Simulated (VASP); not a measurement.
Wanted: the native input for a VASP 6.6.1 run.

```yaml
Task: single point
Functional: PBE
Potentials_or_basis: VASP PAW PBE potentials, release 64 (Al, As)
Cutoff: 500 eV
k_mesh: 8 × 6 × 8
Occupations: gaussian, width 0.02 eV
Spin: no spin polarisation
Dipole_correction: no
Further_INCAR_settings: ALGO = Normal; EDIFF = 1e-06; NBANDS = 16
```

The structure of AlAs lies in POSCAR:

```
AlAs
1.0
    4.0563329662      0.0000000000      0.0000000000
    0.0000000000      5.7365210943      0.0000000000
    0.0000000000      0.0000000000      4.0474542022
Al As
2 2
Direct
    0.0000000000     -0.0001588908      0.0000000000
    0.5000000000      0.4998411092      0.5000000000
    0.0000000000      0.2501588908      0.5000000000
    0.5000000000      0.7501588908      0.0000000000
```

One way to write it, as run:

INCAR

```
SYSTEM = AlAs
PREC     = Accurate       ! precision mode
ENCUT    = 500            ! plane-wave cutoff, eV
EDIFF    = 1E-6           ! SCF threshold, eV
ISMEAR   = 0              ! smearing method
SIGMA    = 0.02           ! smearing width, eV
LREAL    = .FALSE.        ! projectors in reciprocal space
LASPH    = .TRUE.         ! aspherical terms in the spheres
NELM     = 120            ! most SCF steps
ALGO     = Normal         ! electronic algorithm
ISIF     = 2              ! what is computed and relaxed
LWAVE    = .FALSE.        ! write WAVECAR
LCHARG   = .FALSE.        ! write CHGCAR
GGA      = PE             ! functional
NBANDS   = 16             ! bands
GGA_COMPAT= .FALSE.
```

KPOINTS

```
Automatic mesh
0
G
  8 6 8
  0 0 0
```

Potentials or basis: VASP PAW PBE potentials, release 64 (Al, As).

Launch:

```bash
$ cat potpaw_PBE.64/Al/POTCAR potpaw_PBE.64/As/POTCAR > POTCAR
$ mpirun -np 1 vasp_std > vasp.out
```

Results of the run:

The pressure is 0.0 GPa and the band gap on the k mesh is 1.49 eV.

Run time: 3 min on 1 thread of Intel Xeon 8259CL (shared host), peak memory 0.27 GiB.
